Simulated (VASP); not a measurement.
# SiTe2 in VASP: single point with PBEsol

Aim: the single point of SiTe2 with PBEsol.

Program: VASP 6.6.1. These are calculated values, not measurements. Logs are shortened: lines on timing, memory, paths and dates and some standing lists are left out, and cuts for length are marked.

## (1) The cell of the first run

The cell holds a slab with vacuum, 3 atoms: a = 3.800 Å, b = 3.800 Å, c = 18.208 Å, α = 90.00°, β = 90.00°, γ = 120.00°.

## (2) Single point, PBEsol

INCAR reads:

```
SYSTEM = SiTe2
ALGO     = Normal         ! electronic algorithm
EDIFF    = 1E-6           ! SCF threshold, eV
ENCUT    = 400            ! plane-wave cutoff, eV
GGA      = PS             ! functional
GGA_COMPAT= .False.      
ISIF     = 2              ! what is computed and relaxed
ISMEAR   = 0              ! smearing method
LASPH    = .True.         ! aspherical terms in the spheres
LCHARG   = .False.        ! write CHGCAR
LREAL    = .False.        ! projectors in reciprocal space
LWAVE    = .False.        ! write WAVECAR
NBANDS   = 15             ! bands
NELM     = 120            ! most SCF steps
NELMDL   = -8           
PREC     = Accurate       ! precision mode
SIGMA    = 0.02           ! smearing width, eV
```

KPOINTS reads:

```
k-points
0
Gamma
  10 10 1
  0 0 0
```

POSCAR reads:

```
SiTe2
1.0
    3.8004703723      0.0000000000      0.0000000000
   -1.9002351861      3.2913038887      0.0000000000
    0.0000000000      0.0000000000     18.2081230278
Te Si
2 1
Direct
    0.6856690000      0.3446050000      0.5892430000
    0.3173730000      0.6601390000      0.4114930000
    0.0031700000      0.0046700000      0.4998260000
```

Potentials or basis: VASP PAW PBE potentials, release 64 (Te, Si).

The run is started by

```
> cat potpaw_PBE.64/Te/POTCAR potpaw_PBE.64/Si/POTCAR > POTCAR
> mpirun -np 1 vasp_std > vasp.out
```

OUTCAR:

```text
SYSTEM = SiTe2
   EDIFF = 1E-6
   ENCUT = 400
   GGA = PS
   ISIF = 2
   ISMEAR = 0
   LASPH = .True.
   LREAL = .False.
   NELM = 120
   NELMDL = -8
   PREC = Accurate

 ion  position               nearest neighbor table
   1  0.686  0.345  0.589-   3 2.71   3 2.72   3 2.77
   2  0.317  0.660  0.411-   3 2.69   3 2.70   3 2.77
   3  0.003  0.005  0.500-   2 2.69   2 2.70   1 2.71   1 2.72   2 2.77   1 2.77

  LATTYP: Found a hexagonal cell.
 ALAT       =     3.8004703723
 C/A-ratio  =     4.7910182804

  Lattice vectors:

 A1 = (   3.8004703723,   0.0000000000,   0.0000000000)
 A2 = (  -1.9002351861,   3.2913038887,   0.0000000000)
 A3 = (   0.0000000000,   0.0000000000,  18.2081230278)

Analysis of symmetry for initial positions (statically):
=====================================================================
 Subroutine PRICEL returns:
 Original cell was already a primitive cell.

 Routine SETGRP: Setting up the symmetry group for a
 hexagonal supercell.

 Subroutine GETGRP returns: Found  1 space group operations
 (whereof  1 operations were pure point group operations)
 out of a pool of 24 trial point group operations.

The static configuration has the point symmetry C_1 .

Analysis of symmetry for dynamics (positions and initial velocities):
=====================================================================
 Subroutine PRICEL returns:
 Original cell was already a primitive cell.

 Routine SETGRP: Setting up the symmetry group for a
 hexagonal supercell.

 Subroutine GETGRP returns: Found  1 space group operations
 (whereof  1 operations were pure point group operations)
 out of a pool of 24 trial point group operations.

The dynamic configuration has the point symmetry C_1 .

 Subroutine INISYM returns: Found  1 space group operations
 (whereof  1 operations are pure point group operations),
 and found     1 'primitive' translations

----------------------------------------------------------------------------------------

                                     Primitive cell

  volume of cell :     227.7564

  direct lattice vectors                    reciprocal lattice vectors
     3.800470372  0.000000000  0.000000000     0.263125325  0.151915477  0.000000000
    -1.900235186  3.291303889  0.000000000     0.000000000  0.303830954  0.000000000
     0.000000000  0.000000000 18.208123028     0.000000000  0.000000000  0.054920543

  length of vectors
     3.800470372  3.800470372 18.208123028     0.303830954  0.303830954  0.054920543

  position of ions in fractional coordinates (direct lattice)
     0.685669000  0.344605000  0.589243000
     0.317373000  0.660139000  0.411493000
     0.003170000  0.004670000  0.499826000

  ion indices of the primitive-cell ions
   primitive index   ion index
                 1           1
                 2           2
                 3           3

----------------------------------------------------------------------------------------

 KPOINTS: k-points

Automatic generation of k-mesh.
 Grid dimensions read from file:
 generate k-points for:   10   10    1

 Generating k-lattice:

  Cartesian coordinates                     Fractional coordinates (reciprocal lattice)
     0.026312532  0.015191548  0.000000000     0.100000000  0.000000000  0.000000000
     0.000000000  0.030383095  0.000000000     0.000000000  0.100000000  0.000000000
     0.000000000  0.000000000  0.054920543     0.000000000  0.000000000  1.000000000

  Length of vectors
     0.030383095  0.030383095  0.054920543

  Shift w.r.t. Gamma in fractional coordinates (k-lattice)
     0.000000000  0.000000000  0.000000000

 Subroutine IBZKPT returns following result:
 ===========================================

 Found     52 irreducible k-points:

 Following reciprocal coordinates:
            Coordinates               Weight
  0.000000  0.000000  0.000000      1.000000
  0.100000  0.000000  0.000000      2.000000
  0.000000  0.100000  0.000000      2.000000
 -0.100000  0.100000  0.000000      2.000000
  0.200000  0.000000  0.000000      2.000000
  0.000000  0.200000  0.000000      2.000000
[... 16 lines left out ...]
 -0.200000  0.300000  0.000000      2.000000
  0.100000  0.200000  0.000000      2.000000
 [... further k-points ...]
   k-points           NKPTS =     52   k-points in BZ     NKDIM =     52   number of bands    NBANDS=     15
   number of dos      NEDOS =    301   number of ions     NIONS =      3
   total plane-waves  NPLWV =  94080
   dimension x,y,z NGX =    28 NGY =   28 NGZ =  120
   dimension x,y,z NGXF=    56 NGYF=   56 NGZF=  240
   ions per type =               2   1
   NGX,Y,Z   is equivalent  to a cutoff of  12.25, 12.25, 10.96 a.u.
   NGXF,Y,Z  is equivalent  to a cutoff of  24.50, 24.50, 21.91 a.u.
 SYSTEM =  SiTe2
   PREC   = accura    normal or accurate (medium, high low for compatibility)
   ISTART =      0    job   : 0-new  1-cont  2-samecut
   ICHARG =      2    charge: 1-file 2-atom 10-const
   ISPIN  =      1    spin polarized calculation?
   LNONCOLLINEAR =      F non collinear calculations
   LSORBIT =      F    spin-orbit coupling
   LASPH  =      T    aspherical Exc in radial PAW
   ENCUT  =  400.0 eV  29.40 Ry    5.42 a.u.   6.20  6.20 29.69*2*pi/ulx,y,z
   NELM   =    120;   NELMIN=  2; NELMDL= -8     # of ELM steps
   EDIFF  = 0.1E-05   stopping-criterion for ELM
   LREAL  =      F    real-space projection
[... 7 lines left out ...]
   TEBEG  =    0.0;   TEEND  =   0.0 temperature during run
   PSTRESS=    0.0 pullay stress
   NELECT =      16.0000    total number of electrons
   NUPDOWN=      -1.0000    fix difference up-down
   EMIN   =  10.00;   EMAX   =-10.00  energy-range for DOS
   EFERMI =   0.00;   METHOD = LEGACY
   ISMEAR =     0;   SIGMA  =   0.02  broadening in eV -4-tet -1-fermi 0-gaus
   EFERMI_NEDOS =   21; number of points for ismear=-14 and -15
   IALGO  =     38    algorithm
   IMIX   =      4    mixing-type and parameters
     AMIX     =   0.40;   BMIX     =  1.00
     AMIX_MAG =   1.60;   BMIX_MAG =  1.00
  volume/ion in A,a.u.               =      75.92       512.33
  Fermi-wavevector in a.u.,A,eV,Ry     =   0.675499  1.276508  6.208322  0.456299
  Thomas-Fermi vector in A             =   1.752533
   LORBIT       =      0    0 simple, 1 ext, 2 COOP (PROOUT), +10 PAW based schemes
   GGA     = PS    functional components
   LHFCALC =     F    Hartree Fock is set to
   AEXX    =    0.0000 exact exchange contribution
   IVDW    =     0    specifies the selected vdW correction
   LEPSILON=     F    determine dielectric tensor
   LRPA    =     F    only Hartree local field effects (RPA)
 non-spin polarized calculation
 Gauss-broadening in eV      SIGMA  =   0.02
  energy-cutoff  :      400.00
  volume of cell :      227.76
 maximum number of plane-waves:      4154
 NGX is ok and might be reduce to    28

 number of electron      15.9999999 magnetization

 Free energy of the ion-electron system (eV)
  ---------------------------------------------------
  ext. energy  EPLUGINS =         0.00000000
  ---------------------------------------------------
  free energy    TOTEN  =       -12.64906515 eV

  energy without entropy =      -12.64863382  energy(sigma->0) =      -12.64884948

 E-fermi :  -0.7697     XC(G=0):  -4.0118

 val. band max:       -0.8403159965   @ k =   0.2000   0.0000   0.0000
 cond. band min:      -0.7580311953   @ k =   0.1000   0.0000   0.0000
 fundamental gap:      0.0822848012
 Fermi energy:        -0.7697133367

 k-point     1 :       0.0000    0.0000    0.0000
  band No.  band energies     occupation
      1     -14.2434      2.00000
      2     -12.4377      2.00000
      3      -6.9497      2.00000
      4      -2.7392      2.00000
      5      -1.6753      2.00000
      6      -1.2817      2.00000
      7      -0.8990      2.00000
      8      -0.8922      2.00000
      9       0.3550      0.00000
     10       1.9255      0.00000
     11       2.2806      0.00000
     12       2.5451      0.00000
     13       3.2887      0.00000
     14       3.8368      0.00000
     15       4.4444      0.00000

 k-point     2 :       0.1000    0.0000    0.0000
  band No.  band energies     occupation
      1     -14.1241      2.00000
      2     -12.3494      2.00000
      3      -6.9146      2.00000
      4      -2.7350      2.00000
      5      -2.5071      2.00000
      6      -2.0818      2.00000
      7      -1.5178      2.00000
      8      -0.7580      0.40877
      9       0.9619      0.00000
     10       1.9510      0.00000
     11       2.6861      0.00000
     12       2.8164      0.00000
     13       3.5174      0.00000
     14       3.9174      0.00000
     15       4.5862      0.00000

 k-point     3 :       0.0000    0.1000    0.0000
  band No.  band energies     occupation
      1     -14.1227      2.00000
      2     -12.3469      2.00000
      3      -6.9195      2.00000
      4      -2.7765      2.00000
      5      -2.6742      2.00000
      6      -1.8929      2.00000
      7      -1.5626      2.00000
      8      -0.6647      0.00000
      9       1.0430      0.00000
     10       1.9437      0.00000
     11       2.4674      0.00000
     12       2.9523      0.00000
     13       3.5480      0.00000
     14       3.9150      0.00000
     15       4.5947      0.00000
[... 343 lines left out ...]
 k-point    23 :      -0.2000    0.3000    0.0000
  band No.  band energies     occupation
      1     -13.4196      2.00000
      2     -11.8673      2.00000
      3      -7.2055      2.00000
      4      -4.8044      2.00000
      5      -4.1372      2.00000
      6      -2.7988      2.00000
      7      -2.0875      2.00000
      8      -1.4257      2.00000
      9       0.4469      0.00000
     10       2.4418      0.00000
     11       3.2986      0.00000
     12       3.4731      0.00000
     13       3.9108      0.00000
     14       4.7960      0.00000
     15       5.0139      0.00000

 k-point    24 :       0.1000    0.2000    0.0000
  band No.  band energies     occupation
      1     -13.4261      2.00000
      2     -11.8791      2.00000
      3      -7.1527      2.00000
      4      -4.8014      2.00000
      5      -3.9882      2.00000
      6      -2.9694      2.00000
      7      -2.0972      2.00000
      8      -1.5002      2.00000
      9       0.5115      0.00000
     10       2.5600      0.00000
     11       3.1080      0.00000
     12       3.5329      0.00000
     13       3.9087      0.00000
     14       4.6995      0.00000
     15       5.0021      0.00000

 [... further k-points ...]

------------------------ aborting loop because EDIFF is reached ----------------------------------------

  FORCE on cell =-STRESS in cart. coord.  units (eV):
  Direction    XX          YY          ZZ          XY          YZ          ZX
  --------------------------------------------------------------------------------------
  -------------------------------------------------------------------------------------
  Total       -1.3407778     -1.0673545     -0.4864642     -0.2278700     -0.2751467     -0.4614606
  in kB       -9.4318496     -7.5084237     -3.4220864     -1.6029768     -1.9355502     -3.2461954
  external PRESSURE =      -6.7874532 kB  Pullay stress =       0.0000000 kB

 VOLUME and BASIS-vectors are now :
 -----------------------------------------------------------------------------
  energy-cutoff  :      400.00
  volume of cell :      227.76
      direct lattice vectors                 reciprocal lattice vectors
     3.800470372  0.000000000  0.000000000     0.263125325  0.151915477  0.000000000
    -1.900235186  3.291303889  0.000000000     0.000000000  0.303830954  0.000000000
     0.000000000  0.000000000 18.208123028     0.000000000  0.000000000  0.054920543

 POSITION                                       TOTAL-FORCE (eV/Angst)
 -----------------------------------------------------------------------------------
      1.95103      1.13420     10.72901        -0.136290     -0.065273     -0.196858
     -0.04825      2.17272      7.49252         0.148939      0.104990      0.095201
      0.00317      0.01537      9.10089        -0.012648     -0.039718      0.101658
 -----------------------------------------------------------------------------------
    total drift:                               -0.000004      0.000043      0.000068

  FREE ENERGIE OF THE ION-ELECTRON SYSTEM (eV)
  ---------------------------------------------------
  free  energy   TOTEN  =       -12.6490651473 eV

  energy  without entropy=      -12.6486338158  energy(sigma->0) =      -12.64884948
```

Run time: 4.4 min. Hardware: 1 thread of Intel Xeon (Emerald Rapids), shared host; peak memory 0.35 GiB.

What came out:

```yaml
Free_energy: -12.6491 eV
Largest_force: 0.248 eV/Å
Band_gap_on_the_k_mesh: zero (bands 8 and 9 overlap by 0.69 eV)
```

Forces on the atoms (eV/Å):
```
Te  -0.136 -0.065 -0.197
Te   0.149  0.105  0.095
Si  -0.013 -0.040  0.102
```

Caveat: there is no dipole correction, which matters where the two faces differ; the PAW data sets were made with another functional, which shifts forces and pressure a little; spin-orbit coupling is left out, which moves the levels of the heavy elements.

The gap in the log of VASP goes by the Fermi energy; the results here count the filled bands.